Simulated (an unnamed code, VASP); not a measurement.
## One calculation of Pt, two programs

File INCAR:

```
  ALGO = Normal
  EDIFF = 1E-6
  ENCUT = 500
  GGA = PE
  GGA_COMPAT = False
  ISIF = 2
  ISMEAR = 0
  LASPH = True
  LCHARG = False
  LREAL = False
  LWAVE = False
  NBANDS = 11
  NELM = 120
  PREC = Accurate
  SIGMA = 0.1
```

KPOINTS

```
k-points
0
Gamma
  18 18 18
```

Contents of POSCAR:

```
Pt
1.0
    0.0000000000      1.9609000000      1.9609000000
    1.9609000000      0.0000000000      1.9609000000
    1.9609000000      1.9609000000      0.0000000000
Pt
1
Direct
    0.0000000000      0.0000000000      0.0000000000
```

Input for the unnamed code:

```yaml
crystal:
  lattice:
    - [0.0, 1.9609, 1.9609]
    - [1.9609, 0.0, 1.9609]
    - [1.9609, 1.9609, 0.0]
  atoms:
    - { symbol: Pt, position: [0.0, 0.0, 0.0] }
basis:
  ecutwfc: 420
kpoints:
  mp_grid: { grid: [18, 18, 18] }
  band_path:
    path:
      - [[0.0, 0.0, 0.0], [0.5, 0.0, 0.5], [0.625, 0.25, 0.625]]
      - [[0.375, 0.375, 0.75], [0.0, 0.0, 0.0], [0.5, 0.5, 0.5], [0.5, 0.25, 0.75], [0.5, 0.0, 0.5]]
    npoints: 10
hamiltonian:
  xc: pbe
scf:
  occupations: { method: gaussian, width: 0.1 }
  n_extra_bands: 6
output:
  forces: true
  stress: true
  eigenvalues: true
  dos: { projected: false, de: 0.02, nscf_kmesh: { grid: [27, 27, 27] } }
  write_density: true
  write_potential: true
  elf: true
  volumetric_format: npy
```

Alike in both runs: task single point; functional PBE; k mesh 18 × 18 × 18; occupations gaussian, width 0.1 eV; no spin polarisation.

```csv
,VASP,unnamed code
version,VASP 6.6.1,unnamed code
potentials or method,"VASP PAW PBE potentials, release 64 (Pt)","scalar-relativistic, plane waves, PAW"
plane-wave cutoff (eV),500,420
valence electrons in the cell,10,18
```

VASP gave:

- gap on the k mesh at the Fermi level (eV): none
- pressure (GPa): 9.5

Which values does the unnamed code return?

gap on the k mesh at the Fermi level (eV): none; pressure (GPa): 10.1.

A gap of «none» marks a metal or a gap that the smearing closes. VASP's potentials hold 10 valence electrons a cell and the unnamed code's 18, so a difference there can come from the potentials and not from the codes.

Spin-orbit coupling is off throughout.

How long it took:

- unnamed code: 4.9 s of wall time on 1 thread of an Intel Xeon Platinum 8488C (Sapphire Rapids), started by `dft run input.yaml --threads 1 --pin off --max-ram 3072MiB --backend cpu --events-out ev --progress --plain --runs-dir out`.

Each run was timed once on a host shared with other jobs, which can slow it. A time includes anything else that the run computed. The unnamed code was a development build.
